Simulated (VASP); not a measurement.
# LiZn12 (a cell with a defect) in VASP: single point with LDA

Aim: the single point of LiZn12 (a cell with a defect) with LDA.

Everything below comes from runs of VASP 6.6.1. Logs are shortened: lines on timing, memory, paths and dates and some standing lists are left out, and cuts for length are marked.

## 1. The cell of the first run

The cell holds a defect, 13 atoms: a = 5.320 Å, b = 7.980 Å, c = 4.937 Å, α = 90.00°, β = 90.00°, γ = 120.00°.

## 2. Single point, LDA

Contents of INCAR:

```
SYSTEM = LiZn12
PREC = Accurate
ENCUT = 650
EDIFF = 1E-6
ISMEAR = -1
SIGMA = 0.1
LREAL = .False.
LASPH = .True.
NELM = 120
ALGO = Normal
ISIF = 2
LWAVE = .False.
LCHARG = .False.
NBANDS = 86
GGA_COMPAT = .False.
```

Contents of KPOINTS:

```
Automatic mesh
0
Gamma
  4 3 3
  0 0 0
```

Contents of POSCAR:

```
LiZn12
1.0
    5.3200000000      0.0000000000      0.0000000000
   -3.9900000000      6.9108830000      0.0000000000
    0.0000000000      0.0000000000      4.9369600000
Zn Li
12 1
Direct
   -0.0343044141      0.0200043902     -0.0350918379
    0.1646330159      0.2039966528      0.5354744620
    0.0241034069      0.4318837405     -0.1690003565
    0.2630980459      0.5667866176      0.3595161800
   -0.1329077899      0.6576054030      0.1408709003
    0.1058478382      0.7921565160      0.6694376701
    0.3263596192     -0.0324601068      0.2353075577
    0.8039594685      0.2567218979      0.2654297381
    0.4162401454      0.3362505197      0.0578118923
    0.6423898107      0.4896307751      0.5952648999
    0.4879241903      0.7341931559     -0.0954686690
    0.7139723341      0.8881017086      0.4422905999
    0.5651367848      0.1119806253      0.7504685069
```

Potentials or basis: VASP PAW LDA potentials, release 64 (Zn, Li_sv).

Run with:

```bash
$ cat potpaw_LDA.64/Zn/POTCAR potpaw_LDA.64/Li_sv/POTCAR > POTCAR
$ mpirun -np 1 vasp_std > vasp.out
```

OUTCAR:

```text
SYSTEM = LiZn12
   PREC = Accurate
   ENCUT = 650
   EDIFF = 1E-6
   ISMEAR = -1
   LREAL = .False.
   LASPH = .True.
   NELM = 120
   ISIF = 2

 ion  position               nearest neighbor table
   1  0.966  0.020  0.965-  11 2.44   2 2.49   9 2.51   7 2.54  12 2.65   6 2.71  13 2.79   5 2.81
                             8 2.85  12 2.85
   2  0.165  0.204  0.535-  10 2.44   1 2.49  12 2.50   8 2.54   9 2.66   3 2.71  13 2.79   4 2.81
                             7 2.85   9 2.85
   3  0.024  0.432  0.831-  11 2.47   8 2.51  13 2.53  10 2.57   4 2.61   2 2.71   9 2.79   5 2.79
                             6 2.80   4 2.87
   4  0.263  0.567  0.360-   8 2.50  12 2.52  11 2.58   3 2.61  10 2.65   5 2.77   9 2.79   6 2.79
                             2 2.81   3 2.87  11 2.98
   5  0.867  0.658  0.141-   7 2.50   9 2.52  10 2.58   6 2.61  11 2.65   4 2.77  12 2.79   3 2.79
                             1 2.81   6 2.87  10 2.98
   6  0.106  0.792  0.669-  10 2.47   7 2.51  13 2.53  11 2.58   5 2.61   1 2.71   4 2.79  12 2.79
                             3 2.80   5 2.87
   7  0.326  0.968  0.235-   8 2.44   5 2.50   6 2.51   1 2.54  12 2.65  13 2.68  13 2.82   2 2.85
                             9 2.87  11 2.91
   8  0.804  0.257  0.265-   7 2.44   4 2.50   3 2.51   2 2.54   9 2.65  13 2.69  13 2.82   1 2.85
                            12 2.87  10 2.91
   9  0.416  0.336  0.058-   1 2.51   5 2.52  10 2.59   8 2.65   2 2.66  13 2.75   4 2.79   3 2.79
                             2 2.85   7 2.87  10 2.92
  10  0.642  0.490  0.595-   2 2.44   6 2.47   3 2.57   5 2.58   9 2.59   4 2.65  11 2.90   8 2.91
                             9 2.92   5 2.98
  11  0.488  0.734  0.905-   1 2.44   3 2.47   6 2.58   4 2.58  12 2.59   5 2.65  10 2.90   7 2.91
                            12 2.92   4 2.98
  12  0.714  0.888  0.442-   2 2.50   4 2.52  11 2.59   7 2.65   1 2.65  13 2.75   5 2.79   6 2.79
                             1 2.85   8 2.87  11 2.92
  13  0.565  0.112  0.750-   3 2.53   6 2.53   7 2.68   8 2.69  12 2.75   9 2.75   1 2.79   2 2.79
                             8 2.82   7 2.82

  LATTYP: Found a simple monoclinic cell.
 ALAT       =     5.3200000000
 B/A-ratio  =     0.9280000000
 C/A-ratio  =     1.3228757068
 COS(beta)  =    -0.1889822292

  Lattice vectors:

 A1 = (   5.3200000000,   0.0000000000,   0.0000000000)
 A2 = (   0.0000000000,   0.0000000000,   4.9369600000)
 A3 = (  -1.3300000000,  -6.9108830000,   0.0000000000)

Analysis of symmetry for initial positions (statically):
=====================================================================
 Subroutine PRICEL returns:
 Original cell was already a primitive cell.

 Routine SETGRP: Setting up the symmetry group for a
 simple monoclinic supercell.

 Subroutine GETGRP returns: Found  1 space group operations
 (whereof  1 operations were pure point group operations)
 out of a pool of  4 trial point group operations.

The static configuration has the point symmetry C_1 .

Analysis of symmetry for dynamics (positions and initial velocities):
=====================================================================
 Subroutine PRICEL returns:
 Original cell was already a primitive cell.

 Routine SETGRP: Setting up the symmetry group for a
 simple monoclinic supercell.

 Subroutine GETGRP returns: Found  1 space group operations
 (whereof  1 operations were pure point group operations)
 out of a pool of  4 trial point group operations.

The dynamic configuration has the point symmetry C_1 .

 Subroutine INISYM returns: Found  1 space group operations
 (whereof  1 operations are pure point group operations),
 and found     1 'primitive' translations

----------------------------------------------------------------------------------------

                                     Primitive cell

  volume of cell :     181.5118

  direct lattice vectors                    reciprocal lattice vectors
     5.320000000  0.000000000  0.000000000     0.187969925  0.108524482  0.000000000
    -3.990000000  6.910883000  0.000000000     0.000000000  0.144699310  0.000000000
     0.000000000  0.000000000  4.936960000     0.000000000  0.000000000  0.202553798

  length of vectors
     5.320000000  7.980000241  4.936960000     0.217048971  0.144699310  0.202553798

  position of ions in fractional coordinates (direct lattice)
     0.965695586  0.020004390  0.964908162
     0.164633016  0.203996653  0.535474462
     0.024103407  0.431883740  0.830999644
     0.263098046  0.566786618  0.359516180
     0.867092210  0.657605403  0.140870900
     0.105847838  0.792156516  0.669437670
     0.326359619  0.967539893  0.235307558
     0.803959468  0.256721898  0.265429738
     0.416240145  0.336250520  0.057811892
     0.642389811  0.489630775  0.595264900
     0.487924190  0.734193156  0.904531331
     0.713972334  0.888101709  0.442290600
     0.565136785  0.111980625  0.750468507

  ion indices of the primitive-cell ions
   primitive index   ion index
                 1           1
                 2           2
                 3           3
                 4           4
                 5           5
                 6           6
                 7           7
                 8           8
                 9           9
                10          10
                11          11
                12          12
                13          13

----------------------------------------------------------------------------------------

 KPOINTS: Automatic mesh

Automatic generation of k-mesh.
 Grid dimensions read from file:
 generate k-points for:    4    3    3

 Generating k-lattice:

  Cartesian coordinates                     Fractional coordinates (reciprocal lattice)
     0.046992481  0.027131121  0.000000000     0.250000000  0.000000000  0.000000000
     0.000000000  0.048233103  0.000000000     0.000000000  0.333333333  0.000000000
     0.000000000  0.000000000  0.067517933     0.000000000  0.000000000  0.333333333

  Length of vectors
     0.054262243  0.048233103  0.067517933

  Shift w.r.t. Gamma in fractional coordinates (k-lattice)
     0.000000000  0.000000000  0.000000000

 Subroutine IBZKPT returns following result:
 ===========================================

 Found     19 irreducible k-points:

 Following reciprocal coordinates:
            Coordinates               Weight
  0.000000  0.000000  0.000000      1.000000
  0.250000  0.000000  0.000000      2.000000
  0.500000  0.000000  0.000000      1.000000
  0.000000  0.333333  0.000000      2.000000
  0.250000  0.333333  0.000000      2.000000
  0.500000  0.333333  0.000000      2.000000
[... 11 lines left out ...]
 -0.250000  0.333333  0.333333      2.000000
  0.250000 -0.333333  0.333333      2.000000
   k-points           NKPTS =     19   k-points in BZ     NKDIM =     19   number of bands    NBANDS=     86
   number of dos      NEDOS =    301   number of ions     NIONS =     13
   total plane-waves  NPLWV = 141120
   dimension x,y,z NGX =    48 NGY =   70 NGZ =   42
   dimension x,y,z NGXF=    96 NGYF=  140 NGZF=   84
   ions per type =              12   1
   NGX,Y,Z   is equivalent  to a cutoff of  15.00, 14.58, 14.14 a.u.
   NGXF,Y,Z  is equivalent  to a cutoff of  30.00, 29.17, 28.29 a.u.
 SYSTEM =  LiZn12
   PREC   = accura    normal or accurate (medium, high low for compatibility)
   ISTART =      0    job   : 0-new  1-cont  2-samecut
   ICHARG =      2    charge: 1-file 2-atom 10-const
   ISPIN  =      1    spin polarized calculation?
   LNONCOLLINEAR =      F non collinear calculations
   LSORBIT =      F    spin-orbit coupling
   LASPH  =      T    aspherical Exc in radial PAW
   ENCUT  =  650.0 eV  47.77 Ry    6.91 a.u.  11.06 16.59 10.26*2*pi/ulx,y,z
   NELM   =    120;   NELMIN=  2; NELMDL= -5     # of ELM steps
   EDIFF  = 0.1E-05   stopping-criterion for ELM
   LREAL  =      F    real-space projection
   EDIFFG = 0.1E-04   stopping-criterion for IOM
   NSW    =      0    number of steps for IOM
   IBRION =     -1    ionic relax: 0-MD 1-quasi-New 2-CG
   NFREE  =      0    steps in history (QN), initial steepest desc. (CG)
   ISIF   =      2    stress and relaxation
   ISYM   =      2    0-nonsym 1-usesym 2-fastsym
   POTIM  = 0.5000    time-step for ionic-motion
   TEBEG  =    0.0;   TEEND  =   0.0 temperature during run
   PSTRESS=    0.0 pullay stress
   NELECT =     147.0000    total number of electrons
   NUPDOWN=      -1.0000    fix difference up-down
   EMIN   =  10.00;   EMAX   =-10.00  energy-range for DOS
   EFERMI =   0.00;   METHOD = LEGACY
   ISMEAR =    -1;   SIGMA  =   0.10  broadening in eV -4-tet -1-fermi 0-gaus
   EFERMI_NEDOS =   21; number of points for ismear=-14 and -15
   IALGO  =     38    algorithm
   IMIX   =      4    mixing-type and parameters
     AMIX     =   0.40;   BMIX     =  1.00
     AMIX_MAG =   1.60;   BMIX_MAG =  1.00
  volume/ion in A,a.u.               =      13.96        94.22
  Fermi-wavevector in a.u.,A,eV,Ry     =   1.525969  2.883663 31.682269  2.328581
  Thomas-Fermi vector in A             =   2.634067
   LORBIT       =      0    0 simple, 1 ext, 2 COOP (PROOUT), +10 PAW based schemes
   GGA     = CA    functional components
   LHFCALC =     F    Hartree Fock is set to
   AEXX    =    0.0000 exact exchange contribution
   IVDW    =     0    specifies the selected vdW correction
   LEPSILON=     F    determine dielectric tensor
   LRPA    =     F    only Hartree local field effects (RPA)
 non-spin polarized calculation
  energy-cutoff  :      650.00
  volume of cell :      181.51
 maximum number of plane-waves:      6868
 NGX is ok and might be reduce to    48
   NGX = 23   NGY = 33   NGZ = 21

 number of electron     147.0000033 magnetization

 Free energy of the ion-electron system (eV)
  ---------------------------------------------------
  ext. energy  EPLUGINS =         0.00000000
  ---------------------------------------------------
  free energy    TOTEN  =       -24.49552526 eV

  energy without entropy =      -24.40681186  energy(sigma->0) =      -24.45116856

 E-fermi :   3.3289     XC(G=0): -12.0403

 val. band max:        3.3039048830   @ k =  -0.2500   0.3333   0.0000
 cond. band min:       3.3800053924   @ k =   0.2500   0.0000   0.0000
 fundamental gap:      0.0761005094
 Fermi energy:         3.3288941723

 k-point     1 :       0.0000    0.0000    0.0000
  band No.  band energies     occupation
      1     -41.7787      2.00000
      2      -7.4303      2.00000
      3      -5.3405      2.00000
      4      -5.3243      2.00000
      5      -5.2608      2.00000
      6      -5.2459      2.00000
[... 77 lines left out ...]
     84       7.0921      0.00000
     85       7.1782      0.00000

 k-point     2 :       0.2500    0.0000    0.0000
  band No.  band energies     occupation
      1     -41.7787      2.00000
      2      -6.9971      2.00000
      3      -5.5949      2.00000
      4      -5.4641      2.00000
      5      -5.3634      2.00000
      6      -5.2244      2.00000
[... 1485 lines left out ...]
     84       8.8666      0.00000
     85       8.9985      0.00000

 k-point    19 :       0.2500   -0.3333    0.3333
  band No.  band energies     occupation
      1     -41.7787      2.00000
      2      -6.4137      2.00000
      3      -5.5514      2.00000
      4      -5.3349      2.00000
      5      -5.3137      2.00000
      6      -5.2603      2.00000
[... 77 lines left out ...]
     84       8.8264      0.00000
     85       8.9097      0.00000
 [bands above 85 left out]

------------------------ aborting loop because EDIFF is reached ----------------------------------------

  FORCE on cell =-STRESS in cart. coord.  units (eV):
  Direction    XX          YY          ZZ          XY          YZ          ZX
  --------------------------------------------------------------------------------------
  -------------------------------------------------------------------------------------
  Total        2.2169191     -0.9823056     -3.9110440      3.6470249     -1.4020135     -0.1490533
  in kB       19.5684145     -8.6706657    -34.5222030     32.1917459    -12.3753644     -1.3156712
  external PRESSURE =      -7.8748181 kB  Pullay stress =       0.0000000 kB

 VOLUME and BASIS-vectors are now :
 -----------------------------------------------------------------------------
  energy-cutoff  :      650.00
  volume of cell :      181.51
      direct lattice vectors                 reciprocal lattice vectors
     5.320000000  0.000000000  0.000000000     0.187969925  0.108524482  0.000000000
    -3.990000000  6.910883000  0.000000000     0.000000000  0.144699310  0.000000000
     0.000000000  0.000000000  4.936960000     0.000000000  0.000000000  0.202553798

 POSITION                                       TOTAL-FORCE (eV/Angst)
 -----------------------------------------------------------------------------------
      5.05768      0.13825      4.76371        -0.005213      0.009620     -0.003675
      0.06190      1.40980      2.64362         0.003379     -0.007365      0.003556
     -1.59499      2.98470      4.10261        -0.004889     -0.006879     -0.004216
     -0.86180      3.91700      1.77492        -0.009023     -0.004705     -0.002920
      1.98908      4.54463      0.69547         0.011861      0.002808      0.003304
     -2.59759      5.47450      3.30499         0.006998      0.007891      0.004915
     -2.12425      6.68655      1.16170        -0.001444     -0.007013     -0.007425
      3.25274      1.77417      1.31042         0.001145      0.006181      0.006561
      0.87276      2.32379      0.28541        -0.001238     -0.003051      0.002192
      1.46389      3.38378      2.93880         0.004033      0.000712      0.001315
     -0.33367      5.07392      4.46563        -0.005479      0.001245     -0.000878
      0.25481      6.13757      2.18357         0.000886      0.000559     -0.000839
      2.55973      0.77388      3.70503        -0.001016     -0.000004     -0.001891
 -----------------------------------------------------------------------------------
    total drift:                                0.000369      0.000505     -0.000342

  FREE ENERGIE OF THE ION-ELECTRON SYSTEM (eV)
  ---------------------------------------------------
  free  energy   TOTEN  =       -24.4955252614 eV

  energy  without entropy=      -24.4068118618  energy(sigma->0) =      -24.45116856
```

Wall time 7.1 min (1 thread of Intel Xeon Platinum 8375C at 2.90GHz (Ice Lake), shared host); peak memory 0.45 GiB.

What came out:

```
Free energy            : -24.4955 eV
Pressure               : -0.8 GPa
Largest force          : 0.013 eV/Å
Band gap on the k mesh : zero (an odd number of electrons rules out a gap without spin polarisation)
```

Forces on the atoms (eV/Å):
```
Zn  -0.005  0.010 -0.004
Zn   0.003 -0.007  0.004
Zn  -0.005 -0.007 -0.004
Zn  -0.009 -0.005 -0.003
Zn   0.012  0.003  0.003
Zn   0.007  0.008  0.005
Zn  -0.001 -0.007 -0.007
Zn   0.001  0.006  0.007
Zn  -0.001 -0.003  0.002
Zn   0.004  0.001  0.001
Zn  -0.005  0.001 -0.001
Zn   0.001  0.001 -0.001
Li  -0.001  0.000 -0.002
```

Stress tensor (GPa, compression positive):
```
 1.96  3.22 -0.13
 3.22 -0.87 -1.24
-0.13 -1.24 -3.45
```

Levels at points of the mesh, in eV from the Fermi level:
```
           k point  band 70  band 71  band 72  band 73  band 74  band 75  band 76  band 77  band 78  band 79
(0.00, 0.00, 0.00)    -2.70    -0.70    -0.70    -0.33    -0.18     0.63     0.63     1.83     2.01     2.11
(0.50, 0.00, 0.00)    -2.06    -1.92    -1.66    -0.89    -0.69    -0.36    -0.06     1.02     1.80     2.59
```

Caveat: the k points lie up to 0.42 Å⁻¹ apart, too coarse for converged energies and pressures of a metal.
